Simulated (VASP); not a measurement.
# FeO (P4_2/mmc) in VASP: further runs, part 2 of 3

VASP 6.6.1.

## 4. Single point, PBEsol, collinear spin, antiferromagnetic start

The input, INCAR:

```
SYSTEM = FeO
PREC     = Accurate       ! precision mode
ENCUT    = 520            ! plane-wave cutoff, eV
EDIFF    = 1E-6           ! SCF threshold, eV
ISMEAR   = -1             ! smearing method
SIGMA    = 0.05           ! smearing width, eV
LREAL    = .False.        ! projectors in reciprocal space
LASPH    = .True.         ! aspherical terms in the spheres
NELM     = 150            ! most SCF steps
ALGO     = Normal         ! electronic algorithm
ISIF     = 2              ! what is computed and relaxed
LWAVE    = .False.        ! write WAVECAR
LCHARG   = .False.        ! write CHGCAR
ISPIN    = 2              ! spin polarisation
MAGMOM   = 3 -3 0 0       ! initial moments
LORBIT   = 11             ! projections on sites
LMAXMIX  = 4              ! l up to which the mixer works
GGA      = PS             ! functional
NBANDS   = 26             ! bands
```

The input, KPOINTS:

```
Automatic mesh
0
Gamma
  9 9 5
  0 0 0
```

The input, POSCAR:

```
FeO
1.0
    3.0458920022      0.0000000000      0.0000000000
    0.0000000000      3.0458920022      0.0000000000
    0.0000000000      0.0000000000      5.4642115070
Fe O
2 2
Direct
    0.5000000000      0.0000000000      0.5000000000
    0.0000000000      0.5000000000      0.0000000000
    0.5000000000      0.5000000000      0.2500000000
    0.5000000000      0.5000000000      0.7500000000
```

Potentials or basis: VASP PAW PBE potentials, release 64 (Fe, O).

Started as:

```sh
cat potpaw_PBE.64/Fe/POTCAR potpaw_PBE.64/O/POTCAR > POTCAR
mpirun -np 1 vasp_std > vasp.out
```

OUTCAR:

```text
SYSTEM = FeO
   PREC = Accurate
   ENCUT = 520
   EDIFF = 1E-6
   ISMEAR = -1
   LREAL = .False.
   LASPH = .True.
   NELM = 150
   ISIF = 2
   ISPIN = 2
   LORBIT = 11
   GGA = PS

 ion  position               nearest neighbor table
   1  0.500  0.000  0.500-   3 2.05   4 2.05   3 2.05   4 2.05
   2  0.000  0.500  0.000-   3 2.05   4 2.05   3 2.05   4 2.05
   3  0.500  0.500  0.250-   1 2.05   2 2.05   1 2.05   2 2.05
   4  0.500  0.500  0.750-   1 2.05   2 2.05   1 2.05   2 2.05

  LATTYP: Found a simple tetragonal cell.
 ALAT       =     3.0458920022
 C/A-ratio  =     1.7939610147

  Lattice vectors:

 A1 = (   3.0458920022,   0.0000000000,   0.0000000000)
 A2 = (   0.0000000000,   3.0458920022,   0.0000000000)
 A3 = (   0.0000000000,   0.0000000000,   5.4642115070)

Analysis of symmetry for initial positions (statically):
=====================================================================
 Subroutine PRICEL returns:
 Original cell was already a primitive cell.

 Routine SETGRP: Setting up the symmetry group for a
 simple tetragonal supercell.

 Subroutine GETGRP returns: Found 16 space group operations
 (whereof  8 operations were pure point group operations)
 out of a pool of 16 trial point group operations.

The static configuration has the point symmetry D_2h.
 The point group associated with its full space group is D_4h.

Analysis of symmetry for dynamics (positions and initial velocities):
=====================================================================
 Subroutine PRICEL returns:
 Original cell was already a primitive cell.

 Routine SETGRP: Setting up the symmetry group for a
 simple tetragonal supercell.

 Subroutine GETGRP returns: Found 16 space group operations
 (whereof  8 operations were pure point group operations)
 out of a pool of 16 trial point group operations.

The dynamic configuration has the point symmetry D_2h.
 The point group associated with its full space group is D_4h.

Analysis of structural, dynamic, and magnetic symmetry:
=====================================================================
 Subroutine PRICEL returns:
 Original cell was already a primitive cell.

 Routine SETGRP: Setting up the symmetry group for a
 simple tetragonal supercell.

 Subroutine GETGRP returns: Found 16 space group operations
 (whereof  8 operations were pure point group operations)
 out of a pool of 16 trial point group operations.

The overall configuration has the point symmetry D_2h.
 The point group associated with its full space group is D_4h.

 Subroutine INISYM returns: Found 16 space group operations
 (whereof  8 operations are pure point group operations),
 and found     1 'primitive' translations

----------------------------------------------------------------------------------------

                                     Primitive cell

  volume of cell :      50.6940

  direct lattice vectors                    reciprocal lattice vectors
     3.045892002  0.000000000  0.000000000     0.328311050  0.000000000  0.000000000
     0.000000000  3.045892002  0.000000000     0.000000000  0.328311050  0.000000000
     0.000000000  0.000000000  5.464211507     0.000000000  0.000000000  0.183009021

  length of vectors
[... 84 lines left out ...]
   ENCUT  =  520.0 eV  38.22 Ry    6.18 a.u.   5.66  5.66 10.16*2*pi/ulx,y,z
   NELM   =    150;   NELMIN=  2; NELMDL= -5     # of ELM steps
   EDIFF  = 0.1E-05   stopping-criterion for ELM
   LREAL  =      F    real-space projection
   EDIFFG = 0.1E-04   stopping-criterion for IOM
   NSW    =      0    number of steps for IOM
   IBRION =     -1    ionic relax: 0-MD 1-quasi-New 2-CG
   NFREE  =      0    steps in history (QN), initial steepest desc. (CG)
   ISIF   =      2    stress and relaxation
   ISYM   =      2    0-nonsym 1-usesym 2-fastsym
   POTIM  = 0.5000    time-step for ionic-motion
   TEBEG  =    0.0;   TEEND  =   0.0 temperature during run
   PSTRESS=    0.0 pullay stress
   NELECT =      28.0000    total number of electrons
   NUPDOWN=      -1.0000    fix difference up-down
   EMIN   =  10.00;   EMAX   =-10.00  energy-range for DOS
   EFERMI =   0.00;   METHOD = LEGACY
   ISMEAR =    -1;   SIGMA  =   0.05  broadening in eV -4-tet -1-fermi 0-gaus
   EFERMI_NEDOS =   21; number of points for ismear=-14 and -15
   IALGO  =     38    algorithm
   IMIX   =      4    mixing-type and parameters
     AMIX     =   0.40;   BMIX     =  1.00
     AMIX_MAG =   1.60;   BMIX_MAG =  1.00
  volume/ion in A,a.u.               =      12.67        85.52
  Fermi-wavevector in a.u.,A,eV,Ry     =   1.343204  2.538288 24.547594  1.804197
  Thomas-Fermi vector in A             =   2.471297
   LORBIT       =     11    0 simple, 1 ext, 2 COOP (PROOUT), +10 PAW based schemes
   GGA     = PS    functional components
   LHFCALC =     F    Hartree Fock is set to
   AEXX    =    0.0000 exact exchange contribution
   IVDW    =     0    specifies the selected vdW correction
   LEPSILON=     F    determine dielectric tensor
   LRPA    =     F    only Hartree local field effects (RPA)
 spin polarized calculation
  energy-cutoff  :      520.00
  volume of cell :       50.69
 maximum number of plane-waves:      1380
 NGX is ok and might be reduce to    24

 number of electron      28.0000006 magnetization      -0.0000000

 number of electron      28.0000006 magnetization       0.0000000

 Free energy of the ion-electron system (eV)
  ---------------------------------------------------
  ext. energy  EPLUGINS =         0.00000000
  ---------------------------------------------------
  free energy    TOTEN  =       -31.52661057 eV

  energy without entropy =      -31.48421802  energy(sigma->0) =      -31.50541429

 E-fermi :   3.6333     XC(G=0): -11.0056

 val. band max:        3.6311365232   @ k =   0.4444   0.2222   0.2000
 cond. band min:       3.6350527530   @ k =   0.3333   0.1111   0.2000
 fundamental gap:      0.0039162298
 Fermi energy:         3.6333437252

 spin component 1

 k-point     1 :       0.0000    0.0000    0.0000
  band No.  band energies     occupation
      1     -15.9907      1.00000
      2     -14.9965      1.00000
      3      -4.2891      1.00000
      4      -2.1752      1.00000
      5      -1.4120      1.00000
      6      -0.3114      1.00000
[... 685 lines left out ...]
     25      16.7805      0.00000
     26      18.7439      0.00000

 [... further k-points ...]

 spin component 2

 k-point     1 :       0.0000    0.0000    0.0000
  band No.  band energies     occupation
      1     -15.9907      1.00000
      2     -14.9965      1.00000
      3      -4.2891      1.00000
      4      -2.1752      1.00000
      5      -1.4120      1.00000
      6      -0.3114      1.00000
[... 685 lines left out ...]
     25      16.4172      0.00000
     26      18.9006      0.00000

 [... further k-points ...]

------------------------ aborting loop because EDIFF is reached ----------------------------------------

  FORCE on cell =-STRESS in cart. coord.  units (eV):
  Direction    XX          YY          ZZ          XY          YZ          ZX
  --------------------------------------------------------------------------------------
  -------------------------------------------------------------------------------------
  Total       -5.3155151     -5.3155151     -6.6352842      0.0000000      0.0000000      0.0000000
  in kB     -167.9961899   -167.9961899   -209.7073282      0.0000000      0.0000000      0.0000000
  external PRESSURE =    -181.8999027 kB  Pullay stress =       0.0000000 kB

 VOLUME and BASIS-vectors are now :
 -----------------------------------------------------------------------------
  energy-cutoff  :      520.00
  volume of cell :       50.69
      direct lattice vectors                 reciprocal lattice vectors
     3.045892002  0.000000000  0.000000000     0.328311050  0.000000000  0.000000000
     0.000000000  3.045892002  0.000000000     0.000000000  0.328311050  0.000000000
     0.000000000  0.000000000  5.464211507     0.000000000  0.000000000  0.183009021

 POSITION                                       TOTAL-FORCE (eV/Angst)
 -----------------------------------------------------------------------------------
      1.52295      0.00000      2.73211         0.000000      0.000000      0.000000
      0.00000      1.52295      0.00000         0.000000      0.000000      0.000000
      1.52295      1.52295      1.36605         0.000000      0.000000      0.000000
      1.52295      1.52295      4.09816         0.000000      0.000000     -0.000000
 -----------------------------------------------------------------------------------
    total drift:                                0.000000     -0.000000     -0.000000

  FREE ENERGIE OF THE ION-ELECTRON SYSTEM (eV)
  ---------------------------------------------------
  free  energy   TOTEN  =       -31.5266105699 eV

  energy  without entropy=      -31.4842180156  energy(sigma->0) =      -31.50541429

 total charge

# of ion       s       p       d       tot
------------------------------------------
    1        0.343   0.363   6.022   6.728
    2        0.343   0.363   6.022   6.728
    3        1.559   3.382   0.000   4.941
    4        1.559   3.382   0.000   4.941
--------------------------------------------------
tot          3.805   7.489  12.044  23.338

 magnetization (x)

# of ion       s       p       d       tot
------------------------------------------
    1        0.007   0.005   3.307   3.318
    2       -0.007  -0.005  -3.307  -3.318
    3        0.000   0.000   0.000   0.000
    4        0.000   0.000   0.000   0.000
--------------------------------------------------
tot          0.000   0.000  -0.000  -0.000
```

It took 82 s on 1 thread of Oxide Virtual Turin-like, shared host; peak memory 0.2 GiB.

What came out:

| Property | Result |
| --- | --- |
| Free energy | -31.5266 eV |
| Pressure | -18.2 GPa |
| Band gap on the k mesh | zero (filled and empty bands overlap) |
| Net moment | 0.00 μB per cell |
| Site moments | Fe +3.32, -3.32; O +0.00 μB |
| Valence electrons inside the program's atomic spheres | Fe 6.73; O 4.94 |

Stress tensor (GPa, compression positive):
```
-16.80   0.00   0.00
  0.00 -16.80   0.00
  0.00   0.00 -20.97
```

Levels at points of the mesh, in eV from the Fermi level:
Spin up:
```
           k point  band 11  band 12  band 13  band 14  band 15  band 16  band 17  band 18
(0.00, 0.00, 0.00)    -3.07    -2.61    -1.99    -0.78     0.03     0.57     1.16     1.26
```
Spin down:
| k point | band 10 | band 11 | band 12 | band 13 | band 14 | band 15 | band 16 | band 17 | band 18 | band 19 |
| --- | --- | --- | --- | --- | --- | --- | --- | --- | --- | --- |
| (0.00, 0.00, 0.00) | -3.13 | -3.07 | -2.61 | -1.99 | -0.78 | 0.03 | 0.57 | 1.16 | 1.26 | 2.23 |

Caveat: the cell stands under tension; the PAW data sets were made with another functional, which shifts forces and pressure a little; semilocal functionals often make such compounds metallic where correlation or magnetic order opens a gap, which also shifts bond lengths. With open d or f shells a metallic result of PBEsol can be an artefact of self-interaction; +U or a hybrid may open a gap.

[end of part 2 of 3]
